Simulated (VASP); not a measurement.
# GaSb (R3m) in VASP: further runs

The runs below take GaSb through single point, with PBE, r2SCAN.

All numbers are computed with VASP 6.6.1; they aren't measurements. Logs are shortened: lines on timing, memory, paths and dates and some standing lists are left out, and cuts for length are marked.

### Step 1. The cell of the first run

It takes space group R3m (No. 160, trigonal). The conventional cell has a = 4.509 Å, b = 4.509 Å, c = 10.439 Å, α = 90.00°, β = 90.00°, γ = 120.00°. Ga (site symmetry 3m) has 4 Sb at 2.66 to 2.73 Å within 3.5 Å. Within 3.5 Å of Sb (site symmetry 3m) lie 4 Ga at 2.66 to 2.73 Å.

### Step 2. Single point, PBE (epitaxial 111 strain +4.0%)

INCAR

```
SYSTEM = GaSb
ALGO = Normal
EDIFF = 1E-6
ENCUT = 520
GGA = PE
ISIF = 2
ISMEAR = -1
LASPH = .TRUE.
LCHARG = .TRUE.
LELF = .TRUE.
LREAL = .FALSE.
LVHAR = .TRUE.
LWAVE = .FALSE.
NBANDS = 16
NELM = 100
PREC = Accurate
SIGMA = 0.02
```

KPOINTS

```
k-points
0
G
  8 8 8
  0 0 0
```

POSCAR

```
GaSb
1.0
   -0.1166137970      3.0719001529      3.0719001529
    3.0719001529     -0.1166137970      3.0719001529
    3.0719001529      3.0719001529     -0.1166137970
Ga Sb
1 1
Direct
   -0.0025213719     -0.0025213719     -0.0025213719
    0.2525213719      0.2525213719      0.2525213719
```

Potentials or basis: VASP PAW PBE potentials, release 64 (Ga_d, Sb).

Started as:

```
cat potpaw_PBE.64/Ga_d/POTCAR potpaw_PBE.64/Sb/POTCAR > POTCAR
mpirun -np 1 vasp_std > vasp.out
```

OUTCAR:

```text
SYSTEM = GaSb
   EDIFF = 1E-6
   ENCUT = 520
   GGA = PE
   ISIF = 2
   ISMEAR = -1
   LASPH = .TRUE.
   LREAL = .FALSE.
   NELM = 100
   PREC = Accurate

 ion  position               nearest neighbor table
   1  0.997  0.997  0.997-   2 2.66   2 2.73   2 2.73   2 2.73
   2  0.253  0.253  0.253-   1 2.66   1 2.73   1 2.73   1 2.73

  LATTYP: Found a trigonal (rhomboedric) cell.
 ALAT       =     4.3458876972
 COS(alpha) =     0.4617058701

  Lattice vectors:

 A1 = (  -0.1166137970,   3.0719001529,   3.0719001529)
 A2 = (   3.0719001529,  -0.1166137970,   3.0719001529)
 A3 = (   3.0719001529,   3.0719001529,  -0.1166137970)

Analysis of symmetry for initial positions (statically):
=====================================================================
 Subroutine PRICEL returns:
 Original cell was already a primitive cell.

 Routine SETGRP: Setting up the symmetry group for a
 trigonal (rhombohedral) supercell.

 Subroutine GETGRP returns: Found  6 space group operations
 (whereof  6 operations were pure point group operations)
 out of a pool of 12 trial point group operations.

The static configuration has the point symmetry C_3v.

Analysis of symmetry for dynamics (positions and initial velocities):
=====================================================================
 Subroutine PRICEL returns:
 Original cell was already a primitive cell.

 Routine SETGRP: Setting up the symmetry group for a
 trigonal (rhombohedral) supercell.

 Subroutine GETGRP returns: Found  6 space group operations
 (whereof  6 operations were pure point group operations)
 out of a pool of 12 trial point group operations.

The dynamic configuration has the point symmetry C_3v.

 Subroutine INISYM returns: Found  6 space group operations
 (whereof  6 operations are pure point group operations),
 and found     1 'primitive' translations

----------------------------------------------------------------------------------------

                                     Primitive cell

  volume of cell :      61.2761

  direct lattice vectors                    reciprocal lattice vectors
    -0.116613797  3.071900153  3.071900153    -0.153778853  0.159846872  0.159846872
     3.071900153 -0.116613797  3.071900153     0.159846872 -0.153778853  0.159846872
     3.071900153  3.071900153 -0.116613797     0.159846872  0.159846872 -0.153778853

  length of vectors
     4.345887697  4.345887697  4.345887697     0.273404427  0.273404427  0.273404427

  position of ions in fractional coordinates (direct lattice)
     0.997478628  0.997478628  0.997478628
     0.252521372  0.252521372  0.252521372

  ion indices of the primitive-cell ions
   primitive index   ion index
                 1           1
                 2           2

----------------------------------------------------------------------------------------

 KPOINTS: k-points

Automatic generation of k-mesh.
 Grid dimensions read from file:
 generate k-points for:    8    8    8

 Generating k-lattice:

  Cartesian coordinates                     Fractional coordinates (reciprocal lattice)
    -0.019222357  0.019980859  0.019980859     0.125000000  0.000000000  0.000000000
     0.019980859 -0.019222357  0.019980859     0.000000000  0.125000000  0.000000000
     0.019980859  0.019980859 -0.019222357     0.000000000  0.000000000  0.125000000

  Length of vectors
     0.034175553  0.034175553  0.034175553

  Shift w.r.t. Gamma in fractional coordinates (k-lattice)
     0.000000000  0.000000000  0.000000000

 Subroutine IBZKPT returns following result:
 ===========================================

 Found     65 irreducible k-points:

 Following reciprocal coordinates:
            Coordinates               Weight
  0.000000  0.000000  0.000000      1.000000
  0.125000  0.000000 -0.000000      6.000000
  0.250000  0.000000 -0.000000      6.000000
  0.375000  0.000000 -0.000000      6.000000
  0.500000  0.000000 -0.000000      3.000000
  0.125000  0.125000 -0.000000      6.000000
[... 16 lines left out ...]
  0.250000  0.125000  0.125000      6.000000
  0.375000  0.125000  0.125000      6.000000
 [... further k-points ...]
   k-points           NKPTS =     65   k-points in BZ     NKDIM =     65   number of bands    NBANDS=     16
   number of dos      NEDOS =    301   number of ions     NIONS =      2
   total plane-waves  NPLWV =  32768
   dimension x,y,z NGX =    32 NGY =   32 NGZ =   32
   dimension x,y,z NGXF=    64 NGYF=   64 NGZF=   64
   ions per type =               1   1
   NGX,Y,Z   is equivalent  to a cutoff of  12.24, 12.24, 12.24 a.u.
   NGXF,Y,Z  is equivalent  to a cutoff of  24.48, 24.48, 24.48 a.u.
 SYSTEM =  GaSb
   PREC   = accura    normal or accurate (medium, high low for compatibility)
   ISTART =      0    job   : 0-new  1-cont  2-samecut
   ICHARG =      2    charge: 1-file 2-atom 10-const
   ISPIN  =      1    spin polarized calculation?
   LNONCOLLINEAR =      F non collinear calculations
   LSORBIT =      F    spin-orbit coupling
   LASPH  =      T    aspherical Exc in radial PAW
   ENCUT  =  520.0 eV  38.22 Ry    6.18 a.u.   8.08  8.08  8.08*2*pi/ulx,y,z
   NELM   =    100;   NELMIN=  2; NELMDL= -5     # of ELM steps
   EDIFF  = 0.1E-05   stopping-criterion for ELM
   LREAL  =      F    real-space projection
   EDIFFG = 0.1E-04   stopping-criterion for IOM
   NSW    =      0    number of steps for IOM
   IBRION =     -1    ionic relax: 0-MD 1-quasi-New 2-CG
   NFREE  =      0    steps in history (QN), initial steepest desc. (CG)
   ISIF   =      2    stress and relaxation
   ISYM   =      2    0-nonsym 1-usesym 2-fastsym
   POTIM  = 0.5000    time-step for ionic-motion
   TEBEG  =    0.0;   TEEND  =   0.0 temperature during run
   PSTRESS=    0.0 pullay stress
   NELECT =      18.0000    total number of electrons
   NUPDOWN=      -1.0000    fix difference up-down
   EMIN   =  10.00;   EMAX   =-10.00  energy-range for DOS
   EFERMI =   0.00;   METHOD = LEGACY
   ISMEAR =    -1;   SIGMA  =   0.02  broadening in eV -4-tet -1-fermi 0-gaus
   EFERMI_NEDOS =   21; number of points for ismear=-14 and -15
   IALGO  =     38    algorithm
   IMIX   =      4    mixing-type and parameters
     AMIX     =   0.40;   BMIX     =  1.00
     AMIX_MAG =   1.60;   BMIX_MAG =  1.00
  volume/ion in A,a.u.               =      30.64       206.76
  Fermi-wavevector in a.u.,A,eV,Ry     =   1.088266  2.056525 16.113705  1.184324
  Thomas-Fermi vector in A             =   2.224444
   LORBIT       =      0    0 simple, 1 ext, 2 COOP (PROOUT), +10 PAW based schemes
   GGA     = PE    functional components
   LHFCALC =     F    Hartree Fock is set to
   AEXX    =    0.0000 exact exchange contribution
   IVDW    =     0    specifies the selected vdW correction
   LEPSILON=     F    determine dielectric tensor
   LRPA    =     F    only Hartree local field effects (RPA)
 non-spin polarized calculation
  energy-cutoff  :      520.00
  volume of cell :       61.28
 maximum number of plane-waves:      1681
   NGX = 17   NGY = 17   NGZ = 17

 number of electron      18.0000002 magnetization

 Free energy of the ion-electron system (eV)
  ---------------------------------------------------
  ext. energy  EPLUGINS =         0.00000000
  ---------------------------------------------------
  free energy    TOTEN  =        -7.33698644 eV

  energy without entropy =       -7.33655259  energy(sigma->0) =       -7.33676952

 E-fermi :   4.1526     XC(G=0):  -8.7984

 val. band max:        4.1357866539   @ k =   0.1250   0.0000  -0.0000
 cond. band min:       4.1554550845   @ k =   0.3750   0.3750   0.3750
 fundamental gap:      0.0196684306
 Fermi energy:         4.1525856594

 k-point     1 :       0.0000    0.0000    0.0000
  band No.  band energies     occupation
      1     -10.7135      2.00000
      2     -10.7128      2.00000
      3     -10.7128      2.00000
      4     -10.6730      2.00000
      5     -10.6730      2.00000
      6      -6.8238      2.00000
[... 8 lines left out ...]
     15      12.6794      0.00000
     16      12.6794      0.00000

 k-point     2 :       0.1250    0.0000   -0.0000
  band No.  band energies     occupation
      1     -10.7160      2.00000
      2     -10.7118      2.00000
      3     -10.7114      2.00000
      4     -10.6734      2.00000
      5     -10.6730      2.00000
      6      -6.6819      2.00000
[... 8 lines left out ...]
     15      11.8793      0.00000
     16      12.1355      0.00000

 k-point     3 :       0.2500    0.0000   -0.0000
  band No.  band energies     occupation
      1     -10.7227      2.00000
      2     -10.7089      2.00000
      3     -10.7082      2.00000
      4     -10.6740      2.00000
      5     -10.6727      2.00000
      6      -6.2814      2.00000
[... 8 lines left out ...]
     15      11.5296      0.00000
     16      12.0915      0.00000

 k-point     4 :       0.3750    0.0000   -0.0000
  band No.  band energies     occupation
      1     -10.7294      2.00000
      2     -10.7064      2.00000
      3     -10.7052      2.00000
      4     -10.6744      2.00000
      5     -10.6719      2.00000
      6      -5.7394      2.00000
[... 8 lines left out ...]
     15      12.2287      0.00000
     16      13.1341      0.00000
[... 324 lines left out ...]
 k-point    22 :       0.1250    0.1250    0.1250
  band No.  band energies     occupation
      1     -10.7176      2.00000
      2     -10.7112      2.00000
      3     -10.7112      2.00000
      4     -10.6731      2.00000
      5     -10.6731      2.00000
      6      -6.6616      2.00000
[... 8 lines left out ...]
     15      11.8215      0.00000
     16      11.8215      0.00000

 k-point    23 :       0.2500    0.1250    0.1250
  band No.  band energies     occupation
      1     -10.7226      2.00000
      2     -10.7097      2.00000
      3     -10.7082      2.00000
      4     -10.6742      2.00000
      5     -10.6723      2.00000
      6      -6.4189      2.00000
[... 8 lines left out ...]
     15      11.6950      0.00000
     16      12.1719      0.00000

 k-point    24 :       0.3750    0.1250    0.1250
  band No.  band energies     occupation
      1     -10.7291      2.00000
      2     -10.7063      2.00000
      3     -10.7056      2.00000
      4     -10.6749      2.00000
      5     -10.6718      2.00000
      6      -5.9487      2.00000
[... 8 lines left out ...]
     15      12.4077      0.00000
     16      13.4029      0.00000

 [... further k-points ...]

------------------------ aborting loop because EDIFF is reached ----------------------------------------

  FORCE on cell =-STRESS in cart. coord.  units (eV):
  Direction    XX          YY          ZZ          XY          YZ          ZX
  --------------------------------------------------------------------------------------
  -------------------------------------------------------------------------------------
  Total       -0.2881166     -0.2881166     -0.2881166      0.4791056      0.4791056      0.4791056
  in kB       -7.5333394     -7.5333394     -7.5333394     12.5271012     12.5271012     12.5271012
  external PRESSURE =      -7.5333394 kB  Pullay stress =       0.0000000 kB

 VOLUME and BASIS-vectors are now :
 -----------------------------------------------------------------------------
  energy-cutoff  :      520.00
  volume of cell :       61.28
      direct lattice vectors                 reciprocal lattice vectors
    -0.116613797  3.071900153  3.071900153    -0.153778853  0.159846872  0.159846872
     3.071900153 -0.116613797  3.071900153     0.159846872 -0.153778853  0.159846872
     3.071900153  3.071900153 -0.116613797     0.159846872  0.159846872 -0.153778853

 POSITION                                       TOTAL-FORCE (eV/Angst)
 -----------------------------------------------------------------------------------
      6.01199      6.01199      6.01199        -0.037927     -0.037927     -0.037927
      1.52199      1.52199      1.52199         0.037927      0.037927      0.037927
 -----------------------------------------------------------------------------------
    total drift:                               -0.000021     -0.000021     -0.000020

  FREE ENERGIE OF THE ION-ELECTRON SYSTEM (eV)
  ---------------------------------------------------
  free  energy   TOTEN  =        -7.3369864389 eV

  energy  without entropy=       -7.3365525914  energy(sigma->0) =       -7.33676952
```

Run time: 48 s. Hardware: 1 thread of Intel Xeon 8259CL, shared host; peak memory 0.22 GiB.

What came out:

| Item | Value |
| --- | --- |
| Free energy | -7.3370 eV |
| Pressure | -0.8 GPa |
| Largest force | 0.066 eV/Å |
| Band gap on the k mesh | zero (bands 9 and 10 overlap by 0.11 eV) |

Forces on the atoms (eV/Å):
```
Ga  -0.038 -0.038 -0.038
Sb   0.038  0.038  0.038
```

Levels at points of the mesh, in eV from the Fermi level:
```csv
k point,band 7,band 8,band 9,band 10,band 11,band 12
"(0.00, 0.00, 0.00)",-0.49,-0.06,-0.06,0.29,2.70,2.70
"(0.50, 0.00, 0.00)",-6.01,-0.99,-0.84,0.46,3.77,3.97
"(0.50, 0.50, 0.00)",-6.46,-2.47,-2.11,0.91,1.54,7.99
"(0.50, 0.50, 0.50)",-5.96,-1.22,-1.22,-0.13,3.60,3.60
```

Caveat: the cell differs from its parent crystal (epitaxial 111 strain +4.0%); semilocal functionals underestimate gaps, and a narrow one can read as zero; spin-orbit coupling is left out, which moves the levels of the heavy elements.

### Step 3. Single point, r2SCAN (epitaxial 111 strain -4.0%)

POSCAR

```
GaSb
1.0
    0.1199694263      3.0632130724      3.0632130724
    3.0632130724      0.1199694263      3.0632130724
    3.0632130724      3.0632130724      0.1199694263
Ga Sb
1 1
Direct
    0.0028378927      0.0028378927      0.0028378927
    0.2471621073      0.2471621073      0.2471621073
```

INCAR.step1

```
SYSTEM = GaSb
ALGO = Normal ; EDIFF = 1E-4
ENCUT = 520 ; GGA = PE
ISMEAR = -1 ; LASPH = .TRUE.
LCHARG = .FALSE. ; LREAL = .FALSE.
LWAVE = .TRUE. ; NBANDS = 16
NELM = 80 ; PREC = Accurate
SIGMA = 0.02
```

INCAR.step2

```
SYSTEM = GaSb
ALGO = Normal ; EDIFF = 1E-7
ENCUT = 520 ; ISIF = 2
ISMEAR = -1 ; ISTART = 1
LASPH = .TRUE. ; LCHARG = .FALSE.
LMIXTAU = .TRUE. ; LREAL = .FALSE.
LWAVE = .FALSE. ; METAGGA = R2SCAN
NBANDS = 16 ; NELM = 80
PREC = Accurate ; SIGMA = 0.02
```

KPOINTS is that of step 2.

Potentials or basis: VASP PAW PBE potentials, release 64 (Ga_d, Sb).

Started as:

```
cat potpaw_PBE.64/Ga_d/POTCAR potpaw_PBE.64/Sb/POTCAR > POTCAR
cp INCAR.step1 INCAR
mpirun -np 1 vasp_std > vasp.out
cp INCAR.step2 INCAR
mpirun -np 1 vasp_std > vasp.out
```

Wall time 3.3 min (1 thread of Intel Xeon 8259CL, shared host); peak memory 0.23 GiB.

It converged, with:

```
Free energy            : -37.5190 eV
Pressure               : 4.1 GPa
Largest force          : 0.013 eV/Å
Band gap on the k mesh : 0.39 eV (least direct gap 0.51 eV)
```

Forces in eV/Å, atoms in the order of the input:
```
Ga   0.007  0.007  0.007
Sb  -0.007 -0.007 -0.007
```

Stress tensor (GPa, compression positive):
```
 4.06 -1.97 -1.97
-1.97  4.06 -1.97
-1.97 -1.97  4.06
```

Levels at points of the mesh, in eV from the valence-band top:
```csv
k point,band 6,band 7,band 8,band 9,band 10,band 11,band 12,band 13
"(0.00, 0.00, 0.00)",-12.55,-0.62,0.00,0.00,0.51,2.64,2.94,2.94
"(0.50, 0.00, 0.00)",-10.59,-7.05,-1.75,-1.46,0.39,3.67,3.81,6.60
"(0.50, 0.50, 0.00)",-9.70,-7.52,-3.32,-2.87,0.66,1.36,9.23,9.27
"(0.50, 0.50, 0.50)",-10.92,-7.19,-1.19,-1.19,1.24,4.06,4.06,7.03
```

Caveat: the cell differs from its parent crystal (epitaxial 111 strain -4.0%); the cell stands under pressure; semilocal functionals underestimate gaps, and a narrow one can read as zero; the PAW data sets were made with another functional, which shifts forces and pressure a little; spin-orbit coupling is left out, which moves the levels of the heavy elements.
